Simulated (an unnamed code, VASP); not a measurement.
Two plane-wave programs on Hf4N

The input INCAR:

```
SYSTEM = Hf4N
ALGO = Fast
DIPOL = 0.5 0.5 0.307
EDIFF = 1E-7
ENCUT = 520
GGA = PE
IDIPOL = 3
ISIF = 2
ISMEAR = 0
IVDW = 12
LASPH = .True.
LCHARG = .False.
LDIPOL = .True.
LREAL = .False.
LWAVE = .False.
NBANDS = 56
NELM = 100
PREC = Accurate
SIGMA = 0.1
```

Contents of KPOINTS:

```
k-points
0
Gamma
  4 6 1
  0 0 0
```

Contents of POSCAR:

```
Hf4N
1.0
    6.3423521406      0.0000000000      0.0000000000
    0.0000000000      5.0167614026      0.0000000000
    0.0000000000      0.0000000000     22.1665201410
Hf N
8 2
Direct
    0.0000000000      0.7500000000      0.1804523206
    0.5000000000      0.7500000000      0.1804523206
    0.2500000000      0.2500000000      0.2217506242
    0.7500000000      0.2500000000      0.2217506242
    0.2500000000      0.7500000000      0.2964821324
    0.7500000000      0.7500000000      0.2964821324
    0.0000000000      0.2500000000      0.3368377216
    0.5000000000      0.2500000000      0.3368377216
    0.1250000000      0.5000000000      0.4721769621
    0.1250000000      0.5000000000      0.5218013503
```

Input for the unnamed code:

```yaml
crystal:
  lattice:
    - [6.3423521406, 0.0, 0.0]
    - [0.0, 5.0167614026, 0.0]
    - [0.0, 0.0, 22.166520141]
  atoms:
    - { symbol: Hf, position: [0.0, 0.75, 0.1804523206] }
    - { symbol: Hf, position: [0.5, 0.75, 0.1804523206] }
    - { symbol: Hf, position: [0.25, 0.25, 0.2217506242] }
    - { symbol: Hf, position: [0.75, 0.25, 0.2217506242] }
    - { symbol: Hf, position: [0.25, 0.75, 0.2964821324] }
    - { symbol: Hf, position: [0.75, 0.75, 0.2964821324] }
    - { symbol: Hf, position: [0.0, 0.25, 0.3368377216] }
    - { symbol: Hf, position: [0.5, 0.25, 0.3368377216] }
    - { symbol: "N", position: [0.125, 0.5, 0.4721769621] }
    - { symbol: "N", position: [0.125, 0.5, 0.5218013503] }
basis:
  ecutwfc: 420
kpoints:
  mp_grid: { grid: [4, 6, 1] }
hamiltonian:
  xc: pbe
  dispersion: d3bj
scf:
  occupations: { method: gaussian, width: 0.1 }
output:
  forces: true
  eigenvalues: true
efield:
  axis: 3
  dipole_correction: true
  ramp_width: 0.04
```

Alike in both runs: task single point; functional PBE; dispersion D3(BJ); k mesh 4 × 6 × 1; occupations gaussian, width 0.1 eV; no spin polarisation.

|  | VASP | unnamed code |
| --- | --- | --- |
| version | VASP 6.6.1 | unnamed code |
| potentials or method | VASP PAW PBE potentials, release 64 (Hf_pv, N) | scalar-relativistic, plane waves, PAW |
| plane-wave cutoff (eV) | 520 | 420 |
| valence electrons in the cell | 90 | 218 |

VASP gave:

| Quantity | Value |
| --- | --- |
| gap on the k mesh at the Fermi level (eV) | none |
| rms of the force components (eV/Å) | 0.640 |

Task: What did the unnamed code give for the same quantities?

Result: gap on the k mesh at the Fermi level (eV): none; rms of the force components (eV/Å): 0.189.

Atom by atom the forces differ by 0.463 eV/Å (rms over components). A gap of «none» marks a metal or a gap that the smearing closes. One of these differences is far larger than is usual between the two programs; its cause wasn't traced. VASP's potentials hold 90 valence electrons a cell and the unnamed code's 218, so a difference there can come from the potentials and not from the codes.

Neither program's run includes spin-orbit coupling. Noted on VASP's run: the standard files for N, O and F lose accuracy on very short bonds.

Time and hardware:

|  | unnamed code | VASP |
| --- | --- | --- |
| wall time | 63 s | not given |
| run on | 4 threads | 1 core |
| processor | Arm Neoverse N1 | virtual AMD Turin |
| launch command | `dft run input.yaml --threads 4 --pin off --max-ram 12288MiB --backend cpu --events-out ev --progress --plain --runs-dir out` | `mpirun -np 1 vasp_std > vasp.out` |

Each run was timed once on a shared host, so it is rough. A run may also have computed things that aren't shown. The unnamed code was a development build. These times show the scale of the cost.
